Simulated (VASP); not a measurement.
# Al16BN15 (a cell with a defect) in VASP: a series of runs

The runs below take Al16BN15 (a cell with a defect) through single point, with PBE.

Everything below comes from runs of VASP 6.6.1. Logs are shortened: lines on timing, memory, paths and dates and some standing lists are left out, and cuts for length are marked.

## Step 1: The cell of the first run

The cell holds a defect, 32 atoms: a = 6.260 Å, b = 6.260 Å, c = 10.036 Å, α = 90.00°, β = 90.00°, γ = 120.00°.

## Step 2: Single point, PBE

Input file INCAR:

```
SYSTEM = Al16BN15
  PREC = Accurate
  ENCUT = 520
  EDIFF = 1E-6
  ISMEAR = -1
  SIGMA = 0.01
  LREAL = Auto
  LASPH = .TRUE.
  NELM = 120
  ALGO = Normal
  ISIF = 2
  LWAVE = .FALSE.
  LCHARG = .FALSE.
  GGA = PE
  NELECT = 128.0
  NBANDS = 85
  GGA_COMPAT = .FALSE.
```

Input file KPOINTS:

```
regular mesh
0
G
  1 1 1
  0 0 0
```

Input file POSCAR:

```
Al16BN15
1.0
    6.2604124029      0.0000000578      0.0000000000
   -3.1302062515      5.4216761502      0.0000000000
    0.0000000000      0.0000000000     10.0361163407
Al N B
16 15 1
Direct
    0.3351974063      0.1657044534      0.2532880071
    0.1668962172      0.3339861112      0.4972808071
    0.3328178586      0.1679527530      0.7520812312
    0.1665664788      0.3343149221      1.0041551206
    0.3353986453      0.6714149272      0.2524944220
    0.1687320816      0.8357859390      0.5024851661
    0.3326018597      0.6669497086      0.7524547759
    0.1629738974      0.8326941633      0.9962714524
    0.8294383450      0.1655690750      0.2524189572
    0.6652690112      0.3322836097      0.5024555847
    0.8339424513      0.1683829864      0.7525322967
    0.6679857677      0.3378806210      0.9962842133
    0.8329759319      0.6678759067      0.2544639347
    0.6634457713      0.8374997846      0.5022755347
    0.8326524605      0.6682771144      0.7273254466
    0.6674832811      0.8333885664      0.9965133669
    0.3330368357      0.1681018442      0.4416222211
    0.1679319442      0.3330143028      0.1924718519
    0.3299970950      0.1705524751      0.9405100494
    0.1674249331      0.3332280294      0.6903834031
    0.3326019641      0.6718305331      0.4408070147
    0.1717780996      0.8349262041      0.1828839083
    0.3294937763      0.6646014368      0.9408951484
    0.1789039510      0.8389115203      0.6977471897
    0.8290668953      0.1682982610      0.4407135251
    0.6659583032      0.3293348385      0.1828831264
    0.8361467440      0.1714688256      0.9410170843
    0.6618893623      0.3219310256      0.6977967911
    0.6657693582      0.8349474306      0.1831462668
    0.8313468366      0.6694692547      0.9321645500
    0.6613951574      0.8397222226      0.6974051319
    0.8313015518      0.6697669479      0.4485022180
```

Potentials or basis: VASP PAW PBE potentials, release 64 (Al, N, B).

Command:

```
cat potpaw_PBE.64/Al/POTCAR potpaw_PBE.64/N/POTCAR potpaw_PBE.64/B/POTCAR > POTCAR
mpirun -np 1 vasp_gam > vasp.out
```

OUTCAR:

```text
SYSTEM = Al16BN15
   PREC = Accurate
   ENCUT = 520
   EDIFF = 1E-6
   ISMEAR = -1
   LREAL = Auto
   LASPH = .TRUE.
   NELM = 120
   ISIF = 2
   GGA = PE
   NELECT = 128.0

 ion  position               nearest neighbor table
   1  0.335  0.166  0.253-  17 1.89  18 1.91  26 1.93  22 1.93   2 3.05   6 3.07  10 3.08   9 3.09
                             5 3.10   4 3.10  13 3.13  13 3.13  12 3.15   8 3.15   5 3.17   9 3.17
   2  0.167  0.334  0.497-  17 1.88  21 1.92  25 1.92  20 1.94   1 3.05   5 3.06   9 3.06   6 3.13
                            10 3.13   3 3.13  14 3.13  14 3.13   7 3.13  11 3.13  10 3.14   6 3.14
   3  0.333  0.168  0.752-  24 1.87  28 1.87  19 1.89  20 1.90  12 3.05   8 3.05   6 3.09  10 3.09
                             4 3.11  11 3.12   7 3.12   2 3.13   7 3.14  11 3.14  15 3.14  15 3.14
   4  0.167  0.334  0.004-  19 1.89  18 1.89  23 1.90  27 1.90   9 3.09   5 3.09   1 3.10  11 3.10
                             7 3.10   3 3.11  12 3.13   8 3.13  16 3.13  16 3.13   8 3.13  12 3.13
   5  0.335  0.671  0.252-  21 1.89  22 1.91  29 1.92  18 1.93   2 3.06  14 3.07   6 3.08   4 3.09
                             9 3.09   1 3.10  13 3.13  13 3.13  16 3.14   8 3.14   1 3.17   9 3.17
   6  0.169  0.836  0.502-  21 1.88  17 1.90  32 1.91  24 1.96  15 2.90   1 3.07  13 3.08   5 3.08
                             3 3.09   7 3.09  14 3.09  10 3.11   2 3.13   2 3.14  10 3.15  14 3.17
   7  0.333  0.667  0.752-  24 1.85  31 1.87  23 1.89  20 1.91   8 3.05  16 3.05  14 3.09   6 3.09
                             4 3.10  11 3.12   3 3.12   2 3.13   3 3.14  15 3.14  11 3.14  15 3.14
   8  0.163  0.833  0.996-  22 1.87  23 1.90  30 1.91  19 1.92   7 3.05   3 3.05  12 3.10  16 3.10
                             4 3.13   4 3.13   5 3.14   1 3.15  13 3.15  16 3.16  12 3.16  15 3.24
   9  0.829  0.166  0.252-  25 1.89  26 1.91  29 1.92  18 1.93   2 3.06  14 3.07  10 3.08   4 3.09
[... 17 lines left out ...]
  19  0.330  0.171  0.941-   4 1.89   3 1.89   8 1.92  12 1.92
  20  0.167  0.333  0.690-   3 1.90  11 1.91   7 1.91   2 1.94
  21  0.333  0.672  0.441-   6 1.88   5 1.89  14 1.90   2 1.92
  22  0.172  0.835  0.183-   8 1.87   5 1.91   1 1.93  13 1.97
[... 8 lines left out ...]
  31  0.661  0.840  0.697-  11 1.87   7 1.87  15 1.88  14 1.96
  32  0.831  0.670  0.449-  14 1.90   6 1.91  10 1.91  13 1.95

  LATTYP: Found a hexagonal cell.
 ALAT       =     6.2604124029
 C/A-ratio  =     1.6031078617

  Lattice vectors:

 A1 = (   6.2604124029,   0.0000000578,   0.0000000000)
 A2 = (  -3.1302062515,   5.4216761502,   0.0000000000)
 A3 = (   0.0000000000,   0.0000000000,  10.0361163407)

Analysis of symmetry for initial positions (statically):
=====================================================================
 Subroutine PRICEL returns:
 Original cell was already a primitive cell.

 Routine SETGRP: Setting up the symmetry group for a
 hexagonal supercell.

 Subroutine GETGRP returns: Found  1 space group operations
 (whereof  1 operations were pure point group operations)
 out of a pool of 24 trial point group operations.

The static configuration has the point symmetry C_1 .

Analysis of symmetry for dynamics (positions and initial velocities):
=====================================================================
 Subroutine PRICEL returns:
 Original cell was already a primitive cell.

 Routine SETGRP: Setting up the symmetry group for a
 hexagonal supercell.

 Subroutine GETGRP returns: Found  1 space group operations
 (whereof  1 operations were pure point group operations)
 out of a pool of 24 trial point group operations.

The dynamic configuration has the point symmetry C_1 .

 Subroutine INISYM returns: Found  1 space group operations
 (whereof  1 operations are pure point group operations),
 and found     1 'primitive' translations

----------------------------------------------------------------------------------------

                                     Primitive cell

  volume of cell :     340.6451

  direct lattice vectors                    reciprocal lattice vectors
     6.260412403  0.000000058  0.000000000     0.159733885  0.092222403  0.000000000
    -3.130206252  5.421676150  0.000000000    -0.000000002  0.184444804  0.000000000
     0.000000000  0.000000000 10.036116341     0.000000000  0.000000000  0.099640136

  length of vectors
     6.260412403  6.260412403 10.036116341     0.184444804  0.184444804  0.099640136

  position of ions in fractional coordinates (direct lattice)
     0.335197406  0.165704453  0.253288007
     0.166896217  0.333986111  0.497280807
     0.332817859  0.167952753  0.752081231
     0.166566479  0.334314922  0.004155121
     0.335398645  0.671414927  0.252494422
     0.168732082  0.835785939  0.502485166
[... 24 lines left out ...]
     0.661395157  0.839722223  0.697405132
     0.831301552  0.669766948  0.448502218

  ion indices of the primitive-cell ions
   primitive index   ion index
                 1           1
                 2           2
                 3           3
                 4           4
                 5           5
                 6           6
[... 24 lines left out ...]
                31          31
                32          32

----------------------------------------------------------------------------------------

 KPOINTS: regular mesh

Automatic generation of k-mesh.
 Grid dimensions read from file:
 generate k-points for:    1    1    1

 Generating k-lattice:

  Cartesian coordinates                     Fractional coordinates (reciprocal lattice)
     0.159733885  0.092222403  0.000000000     1.000000000  0.000000000  0.000000000
    -0.000000002  0.184444804  0.000000000     0.000000000  1.000000000  0.000000000
     0.000000000  0.000000000  0.099640136     0.000000000  0.000000000  1.000000000

  Length of vectors
     0.184444804  0.184444804  0.099640136

  Shift w.r.t. Gamma in fractional coordinates (k-lattice)
     0.000000000  0.000000000  0.000000000

 Subroutine IBZKPT returns following result:
 ===========================================

 Found      1 irreducible k-points:

 Following reciprocal coordinates:
            Coordinates               Weight
  0.000000  0.000000  0.000000      1.000000
   k-points           NKPTS =      1   k-points in BZ     NKDIM =      1   number of bands    NBANDS=     85
   number of dos      NEDOS =    301   number of ions     NIONS =     32
   total plane-waves  NPLWV = 184320
   dimension x,y,z NGX =    48 NGY =   48 NGZ =   80
   dimension x,y,z NGXF=    96 NGYF=   96 NGZF=  160
   ions per type =              16  15   1
   NGX,Y,Z   is equivalent  to a cutoff of  12.75, 12.75, 13.25 a.u.
   NGXF,Y,Z  is equivalent  to a cutoff of  25.49, 25.49, 26.50 a.u.
 SYSTEM =  Al16BN15
   PREC   = accura    normal or accurate (medium, high low for compatibility)
   ISTART =      0    job   : 0-new  1-cont  2-samecut
   ICHARG =      2    charge: 1-file 2-atom 10-const
   ISPIN  =      1    spin polarized calculation?
   LNONCOLLINEAR =      F non collinear calculations
   LSORBIT =      F    spin-orbit coupling
   LASPH  =      T    aspherical Exc in radial PAW
   ENCUT  =  520.0 eV  38.22 Ry    6.18 a.u.  11.64 11.64 18.66*2*pi/ulx,y,z
   NELM   =    120;   NELMIN=  2; NELMDL= -5     # of ELM steps
   EDIFF  = 0.1E-05   stopping-criterion for ELM
   LREAL  =      T    real-space projection
   EDIFFG = 0.1E-04   stopping-criterion for IOM
   NSW    =      0    number of steps for IOM
   IBRION =     -1    ionic relax: 0-MD 1-quasi-New 2-CG
   NFREE  =      0    steps in history (QN), initial steepest desc. (CG)
   ISIF   =      2    stress and relaxation
   ISYM   =      2    0-nonsym 1-usesym 2-fastsym
   POTIM  = 0.5000    time-step for ionic-motion
   TEBEG  =    0.0;   TEEND  =   0.0 temperature during run
   PSTRESS=    0.0 pullay stress
   NELECT =     128.0000    total number of electrons
   NUPDOWN=      -1.0000    fix difference up-down
   EMIN   =  10.00;   EMAX   =-10.00  energy-range for DOS
   EFERMI =   0.00;   METHOD = LEGACY
   ISMEAR =    -1;   SIGMA  =   0.01  broadening in eV -4-tet -1-fermi 0-gaus
   EFERMI_NEDOS =   21; number of points for ismear=-14 and -15
   IALGO  =     38    algorithm
   IMIX   =      4    mixing-type and parameters
     AMIX     =   0.40;   BMIX     =  1.00
     AMIX_MAG =   1.60;   BMIX_MAG =  1.00
  volume/ion in A,a.u.               =      10.65        71.84
  Fermi-wavevector in a.u.,A,eV,Ry     =   1.181347  2.232422 18.988023  1.395580
  Thomas-Fermi vector in A             =   2.317622
   LORBIT       =      0    0 simple, 1 ext, 2 COOP (PROOUT), +10 PAW based schemes
   GGA     = PE    functional components
   LHFCALC =     F    Hartree Fock is set to
   AEXX    =    0.0000 exact exchange contribution
   IVDW    =     0    specifies the selected vdW correction
   LEPSILON=     F    determine dielectric tensor
   LRPA    =     F    only Hartree local field effects (RPA)
 non-spin polarized calculation
  energy-cutoff  :      520.00
  volume of cell :      340.65
 maximum number of plane-waves:      4582
 NGX is ok and might be reduce to    48

 number of electron     127.9999993 magnetization

 Free energy of the ion-electron system (eV)
  ---------------------------------------------------
  ext. energy  EPLUGINS =         0.00000000
  ---------------------------------------------------
  free energy    TOTEN  =      -203.34530114 eV

  energy without entropy =     -203.34530114  energy(sigma->0) =     -203.34530114

 E-fermi :   9.0092     XC(G=0): -10.8739

 val. band max:        8.7143947790   @ k =   0.0000   0.0000   0.0000
 cond. band min:      10.1511900080   @ k =   0.0000   0.0000   0.0000
 fundamental gap:      1.4367952290
 Fermi energy:         9.0091722858

 k-point     1 :       0.0000    0.0000    0.0000
  band No.  band energies     occupation
      1      -9.1229      2.00000
      2      -8.2600      2.00000
      3      -7.9991      2.00000
      4      -7.2616      2.00000
      5      -7.2416      2.00000
      6      -7.1362      2.00000
[... 68 lines left out ...]
     75      11.7588      0.00000
     76      11.7718      0.00000
 [bands above 76 left out]

------------------------ aborting loop because EDIFF is reached ----------------------------------------

  FORCE on cell =-STRESS in cart. coord.  units (eV):
  Direction    XX          YY          ZZ          XY          YZ          ZX
  --------------------------------------------------------------------------------------
  -------------------------------------------------------------------------------------
  Total       44.0700069     42.1882793     12.0565795     -1.6147788      0.1001238     -0.1744407
  in kB      207.2771819    198.4267367     56.7064542     -7.5948886      0.4709184     -0.8204579
  external PRESSURE =     154.1367909 kB  Pullay stress =       0.0000000 kB

 VOLUME and BASIS-vectors are now :
 -----------------------------------------------------------------------------
  energy-cutoff  :      520.00
  volume of cell :      340.65
      direct lattice vectors                 reciprocal lattice vectors
     6.260412403  0.000000058  0.000000000     0.159733885  0.092222403  0.000000000
    -3.130206252  5.421676150  0.000000000    -0.000000002  0.184444804  0.000000000
     0.000000000  0.000000000 10.036116341     0.000000000  0.000000000  0.099640136

 POSITION                                       TOTAL-FORCE (eV/Angst)
 -----------------------------------------------------------------------------------
      1.57978      0.89840      2.54203         0.109559     -0.062514     -0.673337
     -0.00061      1.81076      4.99077        -0.242852      0.139596     -0.336012
      1.55785      0.91059      7.54797         0.339699     -0.195924     -0.367562
     -0.00370      1.81255      0.04170        -0.112003      0.059903     -0.527951
     -0.00193      3.64019      2.53406         0.072260     -0.069812     -0.582659
     -1.55985      4.53136      5.04300        -0.059447      0.108869     -0.346221
[... 24 lines left out ...]
      1.51210      4.55270      6.99924        -0.190913      0.098319      0.397261
      3.10778      3.63126      4.50122         0.164942     -0.096940      1.006847
 -----------------------------------------------------------------------------------
    total drift:                               -0.008727      0.010109      0.009258

  FREE ENERGIE OF THE ION-ELECTRON SYSTEM (eV)
  ---------------------------------------------------
  free  energy   TOTEN  =      -203.3453011423 eV

  energy  without entropy=     -203.3453011423  energy(sigma->0) =     -203.34530114
```

Wall time 66 s (1 thread of Intel Xeon (Emerald Rapids), shared host); peak memory 0.41 GiB.

Results:

* Free energy: -203.3453 eV
* Largest force: 1.025 eV/Å

Forces in eV/Å, atoms in the order of the input:
```
Al   0.110 -0.063 -0.673
Al  -0.243  0.140 -0.336
Al   0.340 -0.196 -0.368
Al  -0.112  0.060 -0.528
Al   0.072 -0.070 -0.583
Al  -0.059  0.109 -0.346
Al   0.138  0.187 -0.389
Al  -0.012  0.146 -0.461
Al   0.102 -0.034 -0.581
Al  -0.127 -0.005 -0.342
Al  -0.095 -0.214 -0.385
Al  -0.132 -0.064 -0.464
Al   0.126 -0.067 -0.551
Al  -0.131  0.078 -0.319
Al   0.157 -0.095 -0.371
Al  -0.200  0.118 -0.480
N    0.669 -0.394  0.312
N   -0.154  0.082  0.766
N    0.045 -0.016  0.474
N   -0.148  0.099  0.156
N    0.163  0.323  0.341
N   -0.099  0.164  0.548
N    0.181 -0.227  0.462
N   -0.226  0.120  0.308
N   -0.200 -0.301  0.341
N   -0.187 -0.008  0.547
N    0.295 -0.047  0.456
N   -0.221  0.146  0.303
N   -0.222  0.140  0.495
N    0.196 -0.112  0.264
N   -0.191  0.098  0.397
B    0.165 -0.097  1.007
```

Caveat: the k points lie up to 1.16 Å⁻¹ apart, too coarse for converged energies, forces and pressures; the cell carries a net charge on a neutralising background, which shifts energy and pressure; the cell is charged against a uniform background, so pressure and absolute levels hang on convention.

## Step 3: Single point, PBE, collinear spin

Input file INCAR:

```
  ALGO = Normal
  EDIFF = 1E-6
  ENCUT = 520
  GGA = PE
  GGA_COMPAT = F
  ISIF = 2
  ISMEAR = -1
  ISPIN = 2
  LASPH = T
  LCHARG = T
  LELF = T
  LORBIT = 11
  LREAL = Auto
  LVHAR = T
  LWAVE = F
  MAGMOM = 0 0 0 0 0 0.01 0 0 0 0.01 0 0 0 0.03 0 0 -0.01 0 0 0 0.11 0 0 0 0.11 0 0 0 0.02 0 0 0.32
  NBANDS = 89
  NELECT = 127.0
  NELM = 200
  NUPDOWN = 1.0
  PREC = Accurate
  SIGMA = 0.01
```

Input file KPOINTS:

```
k-points
0
Gamma
  1 1 1
```

Input file POSCAR:

```
Al16BN15
1.0
    6.2604124029      0.0000000578      0.0000000000
   -3.1302062515      5.4216761502      0.0000000000
    0.0000000000      0.0000000000     10.0361163407
Al N B
16 15 1
Direct
    0.3363584370      0.1629992194      0.2501694101
    0.1645380652      0.3350942051      0.4981198726
    0.3325352840      0.1676861004      0.7512501899
    0.1675069335      0.3317979637      1.0030940967
    0.3400178877      0.6672801866      0.2517546442
    0.1731803785      0.8465242364      0.5011399589
    0.3308675382      0.6650090430      0.7524083387
    0.1685483067      0.8317172685      0.9959918155
    0.8323345276      0.1596645135      0.2516370829
    0.6536241699      0.3268733487      0.5008010795
    0.8348295981      0.1690098616      0.7524452862
    0.6676555457      0.3310654732      0.9960958381
    0.8422380951      0.6571495216      0.2430980129
    0.6611629865      0.8385395913      0.5109466647
    0.8328753785      0.6674085666      0.7407121144
    0.6685425987      0.8306961145      0.9974535742
    0.3293149528      0.1707528286      0.4386049445
    0.1697842417      0.3297972209      0.1919325561
    0.3315841708      0.1679208730      0.9392610319
    0.1671459857      0.3324601691      0.6897029830
    0.3322127556      0.6732686886      0.4416329372
    0.1792077480      0.8321575873      0.1819499460
    0.3318441683      0.6625664040      0.9402990706
    0.1742128614      0.8360684720      0.6941217304
    0.8265155855      0.1674394907      0.4415120682
    0.6672752606      0.3204571903      0.1820169262
    0.8363212318      0.1673703546      0.9404367410
    0.6643753003      0.3261959094      0.6940495335
    0.6717886907      0.8279112857      0.1859522337
    0.8336431907      0.6658890421      0.9353713496
    0.6628953502      0.8371578702      0.6993761993
    0.8299578378      0.6704235250      0.4401661559
```

Potentials or basis: VASP PAW PBE potentials, release 64 (Al, N, B).

Command:

```
cat potpaw_PBE.64/Al/POTCAR potpaw_PBE.64/N/POTCAR potpaw_PBE.64/B/POTCAR > POTCAR
mpirun -np 1 vasp_gam > vasp.out
```

Run time: 2.7 min. Hardware: 1 thread of Intel Xeon 8481C, shared host; peak memory 0.55 GiB.

The run converged. Its results:

| Property | Result |
| --- | --- |
| Free energy | -212.0088 eV |
| Largest force | 0.847 eV/Å |
| Net moment | 1.00 μB per cell |
| Site moments | Al +0.00, -0.00, +0.01, +0.06 (each value once); N -0.01, -0.00, +0.00, +0.09, +0.01 (each value once); B +0.32 μB |
| Valence electrons inside the program's atomic spheres | Al 0.78, 0.77, 0.80, 0.79, 0.84, 0.81, 0.82 (each value once); N 3.92, 3.88, 3.89, 3.87, 3.91 (each value once); B 2.16 |

Forces on the atoms (eV/Å):
```
Al   0.131 -0.076 -0.642
Al  -0.149  0.093 -0.275
Al   0.359 -0.200 -0.357
Al  -0.112  0.054 -0.559
Al   0.234 -0.001 -0.752
Al  -0.257  0.202 -0.056
Al   0.051  0.132 -0.332
Al   0.000  0.125 -0.474
Al   0.122 -0.209 -0.745
Al  -0.310  0.132 -0.015
Al  -0.100 -0.106 -0.323
Al  -0.102 -0.069 -0.487
Al  -0.373  0.238 -0.506
Al  -0.268  0.154 -0.317
Al   0.256 -0.160 -0.514
Al  -0.224  0.136 -0.347
N    0.563 -0.328  0.403
N   -0.253  0.146  0.796
N    0.033 -0.018  0.478
N   -0.160  0.105  0.109
N    0.196 -0.129  0.383
N   -0.101  0.078  0.540
N    0.175 -0.204  0.401
N   -0.112  0.187  0.477
N    0.200 -0.103  0.377
N   -0.118  0.043  0.545
N    0.294 -0.034  0.395
N   -0.240 -0.010  0.464
N   -0.281  0.150  0.248
N    0.215 -0.116  0.358
N   -0.181  0.089  0.338
B    0.508 -0.302  0.389
```

Caveat: the k points lie up to 1.16 Å⁻¹ apart, too coarse for converged energies, forces and pressures; the cell carries a net charge on a neutralising background, which shifts energy and pressure; the cell is charged against a uniform background, so pressure and absolute levels hang on convention; the total moment is fixed, so each spin has its own Fermi level and the state may be an excited one.
